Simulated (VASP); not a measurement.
# CoSn (P6/mmm) in VASP: notebook

The runs below take CoSn through single point, with PBE.

Program: VASP 6.6.1. These are calculated values, not measurements. Logs are shortened: lines on timing, memory, paths and dates and some standing lists are left out, and cuts for length are marked.

### 1 The cell of the first run

Symmetry: P6/mmm, No. 191, hexagonal system. The conventional cell has a = 5.468 Å, b = 5.468 Å, c = 4.367 Å, α = 90.00°, β = 90.00°, γ = 120.00°. Within 3.6 Å of Co (site symmetry mmm) lie 6 Sn at 2.69 to 2.73 Å and 4 Co at 2.73 Å. Sn (site symmetry -6m2) has 6 Co at 2.69 Å and 3 Sn at 3.16 Å within 3.6 Å. Within 3.6 Å of Sn (site symmetry 6/mmm) lie 6 Co at 2.73 Å.

### 2 Single point, PBE (18.84 Å³/atom)

Input file INCAR:

```
  ALGO = Fast
  EDIFF = 1E-7
  ENCUT = 520
  GGA = PE
  ISIF = 2
  ISMEAR = 0
  LASPH = T
  LCHARG = F
  LREAL = F
  LWAVE = F
  NBANDS = 44
  NELM = 100
  PREC = Accurate
  SIGMA = 0.1
```

Input file KPOINTS:

```
k-points
0
Gamma
  12 12 8
```

Input file POSCAR:

```
CoSn
1.0
    5.4675593762      0.0000000000      0.0000000000
   -2.7337796881      4.7350453165      0.0000000000
    0.0000000000      0.0000000000      4.3668418518
Co Sn
3 3
Direct
    0.0000000000      0.5000000000      0.0000000000
    0.5000000000      0.5000000000      0.0000000000
    0.5000000000      0.0000000000      0.0000000000
    0.6666666667      0.3333333333      0.5000000000
    0.3333333333      0.6666666667      0.5000000000
    0.0000000000      0.0000000000      0.0000000000
```

Potentials or basis: VASP PAW PBE potentials, release 64 (Co, Sn_d).

Command:

```console
$ cat potpaw_PBE.64/Co/POTCAR potpaw_PBE.64/Sn_d/POTCAR > POTCAR
$ mpirun -np 1 vasp_std > vasp.out
```

OUTCAR:

```text
EDIFF = 1E-7
   ENCUT = 520
   GGA = PE
   ISIF = 2
   ISMEAR = 0
   LASPH = T
   LREAL = F
   NELM = 100
   PREC = Accurate

 ion  position               nearest neighbor table
   1  0.000  0.500  0.000-   4 2.69   5 2.69   4 2.69   5 2.69   2 2.73   2 2.73   6 2.73   6 2.73
                             3 2.73   3 2.73
   2  0.500  0.500  0.000-   4 2.69   5 2.69   4 2.69   5 2.69   1 2.73   1 2.73   6 2.73   3 2.73
                             3 2.73   6 2.73
   3  0.500  0.000  0.000-   4 2.69   5 2.69   4 2.69   5 2.69   6 2.73   6 2.73   1 2.73   2 2.73
                             2 2.73   1 2.73
   4  0.667  0.333  0.500-   1 2.69   1 2.69   3 2.69   3 2.69   2 2.69   2 2.69   5 3.16   5 3.16
                             5 3.16
   5  0.333  0.667  0.500-   1 2.69   1 2.69   3 2.69   3 2.69   2 2.69   2 2.69   4 3.16   4 3.16
                             4 3.16
   6  0.000  0.000  0.000-   3 2.73   3 2.73   1 2.73   1 2.73   2 2.73   2 2.73

  LATTYP: Found a hexagonal cell.
 ALAT       =     5.4675593762
 C/A-ratio  =     0.7986821087

  Lattice vectors:

 A1 = (   5.4675593762,   0.0000000000,   0.0000000000)
 A2 = (  -2.7337796881,   4.7350453165,   0.0000000000)
 A3 = (   0.0000000000,   0.0000000000,   4.3668418518)

Analysis of symmetry for initial positions (statically):
=====================================================================
 Subroutine PRICEL returns:
 Original cell was already a primitive cell.

 Routine SETGRP: Setting up the symmetry group for a
 hexagonal supercell.

 Subroutine GETGRP returns: Found 24 space group operations
 (whereof 24 operations were pure point group operations)
 out of a pool of 24 trial point group operations.

The static configuration has the point symmetry D_6h.

Analysis of symmetry for dynamics (positions and initial velocities):
=====================================================================
 Subroutine PRICEL returns:
 Original cell was already a primitive cell.

 Routine SETGRP: Setting up the symmetry group for a
 hexagonal supercell.

 Subroutine GETGRP returns: Found 24 space group operations
 (whereof 24 operations were pure point group operations)
 out of a pool of 24 trial point group operations.

The dynamic configuration has the point symmetry D_6h.

 Subroutine INISYM returns: Found 24 space group operations
 (whereof 24 operations are pure point group operations),
 and found     1 'primitive' translations

----------------------------------------------------------------------------------------

                                     Primitive cell

  volume of cell :     113.0538

  direct lattice vectors                    reciprocal lattice vectors
     5.467559376  0.000000000  0.000000000     0.182896962  0.105595610  0.000000000
    -2.733779688  4.735045316  0.000000000     0.000000000  0.211191221  0.000000000
     0.000000000  0.000000000  4.366841852     0.000000000  0.000000000  0.228998446

  length of vectors
     5.467559376  5.467559376  4.366841852     0.211191221  0.211191221  0.228998446

  position of ions in fractional coordinates (direct lattice)
     1.000000000  0.500000000  0.000000000
     0.500000000  0.500000000  0.000000000
     0.500000000  0.000000000  0.000000000
     0.666666667  0.333333333  0.500000000
     0.333333333  0.666666667  0.500000000
     0.000000000  0.000000000  0.000000000

  ion indices of the primitive-cell ions
   primitive index   ion index
                 1           1
                 2           2
                 3           3
                 4           4
                 5           5
                 6           6

----------------------------------------------------------------------------------------

 KPOINTS: k-points

Automatic generation of k-mesh.
 Grid dimensions read from file:
 generate k-points for:   12   12    8

 Generating k-lattice:

  Cartesian coordinates                     Fractional coordinates (reciprocal lattice)
     0.015241414  0.008799634  0.000000000     0.083333333 -0.000000000  0.000000000
     0.000000000  0.017599268  0.000000000     0.000000000  0.083333333  0.000000000
     0.000000000  0.000000000  0.028624806     0.000000000  0.000000000  0.125000000

  Length of vectors
     0.017599268  0.017599268  0.028624806

  Shift w.r.t. Gamma in fractional coordinates (k-lattice)
     0.000000000  0.000000000  0.000000000

 Subroutine IBZKPT returns following result:
 ===========================================

 Found     95 irreducible k-points:

 Following reciprocal coordinates:
            Coordinates               Weight
  0.000000  0.000000  0.000000      1.000000
  0.083333  0.000000  0.000000      6.000000
  0.166667  0.000000  0.000000      6.000000
  0.250000  0.000000  0.000000      6.000000
  0.333333  0.000000  0.000000      6.000000
  0.416667  0.000000  0.000000      6.000000
[... 16 lines left out ...]
  0.250000  0.000000  0.125000     12.000000
  0.333333  0.000000  0.125000     12.000000
 [... further k-points ...]
   k-points           NKPTS =     95   k-points in BZ     NKDIM =     95   number of bands    NBANDS=     44
   number of dos      NEDOS =    301   number of ions     NIONS =      6
   total plane-waves  NPLWV =  56448
   dimension x,y,z NGX =    42 NGY =   42 NGZ =   32
   dimension x,y,z NGXF=    84 NGYF=   84 NGZF=   64
   ions per type =               3   3
   NGX,Y,Z   is equivalent  to a cutoff of  12.77, 12.77, 12.18 a.u.
   NGXF,Y,Z  is equivalent  to a cutoff of  25.54, 25.54, 24.36 a.u.
 SYSTEM =  unknown system
   PREC   = accura    normal or accurate (medium, high low for compatibility)
   ISTART =      0    job   : 0-new  1-cont  2-samecut
   ICHARG =      2    charge: 1-file 2-atom 10-const
   ISPIN  =      1    spin polarized calculation?
   LNONCOLLINEAR =      F non collinear calculations
   LSORBIT =      F    spin-orbit coupling
   LASPH  =      T    aspherical Exc in radial PAW
   ENCUT  =  520.0 eV  38.22 Ry    6.18 a.u.  10.17 10.17  8.12*2*pi/ulx,y,z
   NELM   =    100;   NELMIN=  2; NELMDL= -5     # of ELM steps
   EDIFF  = 0.1E-06   stopping-criterion for ELM
   LREAL  =      F    real-space projection
   EDIFFG = 0.1E-05   stopping-criterion for IOM
   NSW    =      0    number of steps for IOM
   IBRION =     -1    ionic relax: 0-MD 1-quasi-New 2-CG
   NFREE  =      0    steps in history (QN), initial steepest desc. (CG)
   ISIF   =      2    stress and relaxation
   ISYM   =      2    0-nonsym 1-usesym 2-fastsym
   POTIM  = 0.5000    time-step for ionic-motion
   TEBEG  =    0.0;   TEEND  =   0.0 temperature during run
   PSTRESS=    0.0 pullay stress
   NELECT =      69.0000    total number of electrons
   NUPDOWN=      -1.0000    fix difference up-down
   EMIN   =  10.00;   EMAX   =-10.00  energy-range for DOS
   EFERMI =   0.00;   METHOD = LEGACY
   ISMEAR =     0;   SIGMA  =   0.10  broadening in eV -4-tet -1-fermi 0-gaus
   EFERMI_NEDOS =   21; number of points for ismear=-14 and -15
   IALGO  =     68    algorithm
   IMIX   =      4    mixing-type and parameters
     AMIX     =   0.40;   BMIX     =  1.00
     AMIX_MAG =   1.60;   BMIX_MAG =  1.00
  volume/ion in A,a.u.               =      18.84       127.15
  Fermi-wavevector in a.u.,A,eV,Ry     =   1.388661  2.624188 26.237184  1.928379
  Thomas-Fermi vector in A             =   2.512766
   LORBIT       =      0    0 simple, 1 ext, 2 COOP (PROOUT), +10 PAW based schemes
   GGA     = PE    functional components
   LHFCALC =     F    Hartree Fock is set to
   AEXX    =    0.0000 exact exchange contribution
   IVDW    =     0    specifies the selected vdW correction
   LEPSILON=     F    determine dielectric tensor
   LRPA    =     F    only Hartree local field effects (RPA)
 non-spin polarized calculation
 RMM-DIIS sequential band-by-band and
 Gauss-broadening in eV      SIGMA  =   0.10
  energy-cutoff  :      520.00
  volume of cell :      113.05
 maximum number of plane-waves:      3076
 NGX is ok and might be reduce to    42
   NGX = 21   NGY = 21   NGZ = 17

 number of electron      69.0000033 magnetization

 Free energy of the ion-electron system (eV)
  ---------------------------------------------------
  ext. energy  EPLUGINS =         0.00000000
  ---------------------------------------------------
  free energy    TOTEN  =       -32.91875448 eV

  energy without entropy =      -32.90411568  energy(sigma->0) =      -32.91143508

 E-fermi :   8.5080     XC(G=0): -11.2129

 val. band max:        8.4824801533   @ k =   0.3333   0.0000   0.1250
 cond. band min:       8.5151653022   @ k =   0.0833   0.0000   0.5000
 fundamental gap:      0.0326851489
 Fermi energy:         8.5080233510

 k-point     1 :       0.0000    0.0000    0.0000
  band No.  band energies     occupation
      1     -12.9946      2.00000
      2     -12.8910      2.00000
      3     -12.8910      2.00000
      4     -12.8119      2.00000
      5     -12.8119      2.00000
      6     -12.7234      2.00000
[... 36 lines left out ...]
     43      13.7493      0.00000
     44      14.7311      0.00000

 k-point     2 :       0.0833    0.0000    0.0000
  band No.  band energies     occupation
      1     -12.9943      2.00000
      2     -12.8912      2.00000
      3     -12.8910      2.00000
      4     -12.8161      2.00000
      5     -12.8139      2.00000
      6     -12.7298      2.00000
[... 36 lines left out ...]
     43      13.6298      0.00000
     44      13.8257      0.00000

 k-point     3 :       0.1667    0.0000    0.0000
  band No.  band energies     occupation
      1     -12.9936      2.00000
      2     -12.8916      2.00000
      3     -12.8907      2.00000
      4     -12.8260      2.00000
      5     -12.8195      2.00000
      6     -12.7377      2.00000
[... 36 lines left out ...]
     43      13.1616      0.00000
     44      13.4416      0.00000

 k-point     4 :       0.2500    0.0000    0.0000
  band No.  band energies     occupation
      1     -12.9926      2.00000
      2     -12.8922      2.00000
      3     -12.8901      2.00000
      4     -12.8372      2.00000
      5     -12.8272      2.00000
      6     -12.7423      2.00000
[... 882 lines left out ...]
     43      12.9362      0.00000
     44      14.6558      0.00000

 k-point    23 :       0.2500    0.0000    0.1250
  band No.  band energies     occupation
      1     -12.9912      2.00000
      2     -12.8931      2.00000
      3     -12.8911      2.00000
      4     -12.8360      2.00000
      5     -12.8263      2.00000
      6     -12.7414      2.00000
[... 36 lines left out ...]
     43      12.8127      0.00000
     44      14.5864      0.00000

 k-point    24 :       0.3333    0.0000    0.1250
  band No.  band energies     occupation
      1     -12.9903      2.00000
      2     -12.8938      2.00000
      3     -12.8902      2.00000
      4     -12.8453      2.00000
      5     -12.8339      2.00000
      6     -12.7436      2.00000
[... 36 lines left out ...]
     43      13.0113      0.00000
     44      14.3106      0.00000

 [... further k-points ...]
[... 5 lines left out ...]
  --------------------------------------------------------------------------------------
  -------------------------------------------------------------------------------------
  Total       -6.7944949     -6.7944949     -6.8486103      0.0000000      0.0000000      0.0000000
  in kB      -96.2903244    -96.2903244    -97.0572376      0.0000000      0.0000000      0.0000000
  external PRESSURE =     -96.5459621 kB  Pullay stress =       0.0000000 kB

 VOLUME and BASIS-vectors are now :
 -----------------------------------------------------------------------------
  energy-cutoff  :      520.00
  volume of cell :      113.05
      direct lattice vectors                 reciprocal lattice vectors
     5.467559376  0.000000000  0.000000000     0.182896962  0.105595610  0.000000000
    -2.733779688  4.735045316  0.000000000     0.000000000  0.211191221  0.000000000
     0.000000000  0.000000000  4.366841852     0.000000000  0.000000000  0.228998446

 POSITION                                       TOTAL-FORCE (eV/Angst)
 -----------------------------------------------------------------------------------
     -1.36689      2.36752      0.00000        -0.000000      0.000000      0.000000
      1.36689      2.36752      0.00000        -0.000000      0.000000      0.000000
      2.73378      0.00000      0.00000        -0.000000      0.000000      0.000000
      2.73378      1.57835      2.18342         0.000000      0.000000      0.000000
     -0.00000      3.15670      2.18342        -0.000000      0.000000      0.000000
      0.00000      0.00000      0.00000        -0.000000      0.000000      0.000000
 -----------------------------------------------------------------------------------
    total drift:                                0.000000      0.000000     -0.000000

  FREE ENERGIE OF THE ION-ELECTRON SYSTEM (eV)
  ---------------------------------------------------
  free  energy   TOTEN  =       -32.9187544751 eV

  energy  without entropy=      -32.9041156814  energy(sigma->0) =      -32.91143508
```

Wall time 19 min (1 thread of Intel Xeon Platinum 8375C at 2.90GHz (Ice Lake), shared host); peak memory 0.49 GiB.

What came out:

```yaml
Free_energy: -32.9188 eV
Pressure: -9.7 GPa
Band_gap_on_the_k_mesh: zero (an odd number of electrons rules out a gap without spin polarisation)
```

Stress tensor (GPa, compression positive):
```
-9.63  0.00  0.00
 0.00 -9.63  0.00
 0.00  0.00 -9.71
```

Caveat: the cell stands under tension; spin-orbit coupling is left out, which moves the levels of the heavy elements; the run has no spin polarisation. Spin polarisation is off, so any magnetic state and its effect on volume and gap are missing.

(Part 1 of 3 ends here.)
